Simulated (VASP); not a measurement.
Wanted: the native input for a VASP 6.6.1 run.

```yaml
Task: relaxation of cell and atoms
Functional: PBE
Dispersion: D3(BJ)
Potentials_or_basis: VASP PAW PBE potentials, release 64 (Cr_pv)
Cutoff: 500 eV
k_mesh: 20 × 20 × 20
Occupations: gaussian, width 0.1 eV
Spin: no spin polarisation
Dipole_correction: no
Further_INCAR_settings: ALGO = Normal; EDIFF = 1e-07; IBRION = 2; EDIFFG = -0.002; NSW = 100; ISIF = 3
```

The structure of Cr lies in POSCAR:

```
Cr
1.0
   -1.4000000000      1.4000000000      1.4000000000
    1.4000000000     -1.4000000000      1.4000000000
    1.4000000000      1.4000000000     -1.4000000000
Cr
1
Direct
    0.0000000000      0.0000000000      0.0000000000
```

These files were run (other wordings do the same):

INCAR

```
ALGO = Normal
EDIFF = 1E-7
EDIFFG = -0.002
ENCUT = 500
GGA = PE
GGA_COMPAT = F
IBRION = 2
ISIF = 3
ISMEAR = 0
IVDW = 12
LASPH = T
LCHARG = F
LREAL = F
LWAVE = F
NELM = 120
NELMIN = 4
NSW = 100
PREC = Accurate
SIGMA = 0.1
```

KPOINTS

```
k-points
0
Gamma
  20 20 20
```

Potentials or basis: VASP PAW PBE potentials, release 64 (Cr_pv).

Launch:

```bash
$ cat potpaw_PBE.64/Cr_pv/POTCAR > POTCAR
$ mpirun -np 1 vasp_std > vasp.out
```

It gave:

```yaml
Relaxed_volume: 11.20 Å³/atom
Relaxed_cell: a = 2.441 Å, b = 2.441 Å, c = 2.441 Å, α = 109.47°, β = 109.47°, γ = 109.47°
Space_group_after_relaxing_to_0.1_Å: Im-3m (No. 229)
Energy_gained_by_relaxing: 4.2 meV/atom
Ionic_steps: 15
Pressure_after_relaxing: 0.0 GPa
Band_gap_on_the_k_mesh: zero (bands 6 and 7 overlap by 3.50 eV)
Dispersion_energy_per_atom: -0.511 eV
```

Caveat: the run has no spin polarisation.

It took 2.2 min on 1 thread of Intel(R) Xeon(R) Processor (Emerald Rapids), with other jobs on the host, peak memory 0.16 GiB.
